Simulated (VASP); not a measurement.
Here is a VASP 6.6.1 calculation.

The input POSCAR:

```
Yb
1.0
   -2.0916445576      2.0916445576      2.0916445576
    2.0916445576     -2.0916445576      2.0916445576
    2.0916445576      2.0916445576     -2.0916445576
Yb
1
Direct
    0.0000000000      0.0000000000      0.0000000000
```

INCAR.step1

```
  PREC = Accurate
  ENCUT = 520
  ISMEAR = -1
  SIGMA = 0.1
  LREAL = False
  LASPH = True
  NELM = 100
  NBANDS = 18
  GGA = PE
  ALGO = Normal
  EDIFF = 1E-4
  LWAVE = True
  LCHARG = False
```

Contents of INCAR.step2:

```
  PREC = Accurate
  ENCUT = 520
  EDIFF = 1E-6
  ISMEAR = -1
  SIGMA = 0.1
  LREAL = False
  LASPH = True
  NELM = 100
  ALGO = Normal
  ISIF = 2
  LWAVE = False
  LCHARG = True
  METAGGA = R2SCAN
  LMIXTAU = True
  LELF = True
  LVHAR = True
  NBANDS = 18
  ISTART = 1
```

File KPOINTS:

```
regular mesh
0
Gamma
  12 12 12
```

Potentials or basis: VASP PAW PBE potentials, release 64 (Yb).

Launch:

```console
$ cat potpaw_PBE.64/Yb/POTCAR > POTCAR
$ cp INCAR.step1 INCAR
$ mpirun -np 1 vasp_std > vasp.out
$ cp INCAR.step2 INCAR
$ mpirun -np 1 vasp_std > vasp.out
```

Task: Predict the band gap on the k mesh.

Result: Zero (bands 12 and 13 overlap by 0.79 eV).

Task: Predict the pressure.

Result: -1.7 GPa.

Caveat: the PAW data sets were made with another functional, which shifts forces and pressure a little; spin-orbit coupling is left out, which moves the levels of the heavy elements. Spin polarisation is off, so any magnetic state and its effect on volume and gap are missing.

Cost: the r2SCAN single point behind this took 3.5 min (wall time) on one MPI rank of Intel Xeon 6975P-C (Granite Rapids). The host was shared with other jobs, which can slow a run.
